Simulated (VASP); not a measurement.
Write the native input for VASP 6.6.1 that does the following.

* Task: relaxation of the atoms
* Functional: PBE
* Potentials or basis: VASP PAW PBE potentials, release 64 (Mg, I)
* Cutoff: 520 eV
* k mesh: 6 × 6 × 4
* Occupations: gaussian, width 0.05 eV
* Spin: no spin polarisation
* Dipole correction: no
* Further INCAR settings: ALGO = Normal; EDIFF = 1e-06; IBRION = 2; EDIFFG = -0.01; NSW = 50

The structure of MgI2 lies in POSCAR:

```
MgI2
1.0
    4.2072027146      0.0000000000      0.0000000000
   -2.1036013573      3.6435444297      0.0000000000
    0.0000000000      0.0000000000      7.8117229395
Mg I
1 2
Direct
    0.0000000000      0.0000000000      0.0000000000
    0.3333333333      0.6666666667      0.7858667836
    0.6666666667      0.3333333333      0.2141332164
```

This cell differs from its parent crystal: engineering shear strain xz +0.0000, normal strain along z +0.0000.

The input as run:

INCAR

```
PREC = Accurate
ENCUT = 520
EDIFF = 1E-6
ISMEAR = 0
SIGMA = 0.05
LREAL = F
LASPH = T
NELM = 80
ALGO = Normal
ISIF = 2
LWAVE = F
LCHARG = F
GGA = PE
IBRION = 2
NSW = 50
EDIFFG = -0.01
```

KPOINTS

```
regular mesh
0
Gamma
  6 6 4
```

Potentials or basis: VASP PAW PBE potentials, release 64 (Mg, I).

Run with:

```bash
$ cat potpaw_PBE.64/Mg/POTCAR potpaw_PBE.64/I/POTCAR > POTCAR
$ mpirun -np 1 vasp_std > vasp.out
```

Results of the run:

```json
{"Pressure after relaxing": "0.0 GPa", "Largest force after relaxing": "0.010 eV/Å", "Band gap on the k mesh": "3.61 eV (least direct gap 3.71 eV)"}
```

Caveat: the cell differs from its parent crystal (engineering shear strain xz +0.0000, normal strain along z +0.0000); the relaxation stopped at its first step, so nothing moved; spin-orbit coupling is left out, which moves the levels of the heavy elements; this functional lacks dispersion, which binds layers or chains, so the pressure and a relaxed spacing across them are unreliable.

It took 18 s on 1 thread of AMD EPYC 9R45 96-Core Processor (Zen 5) (shared host), peak memory 0.21 GiB.
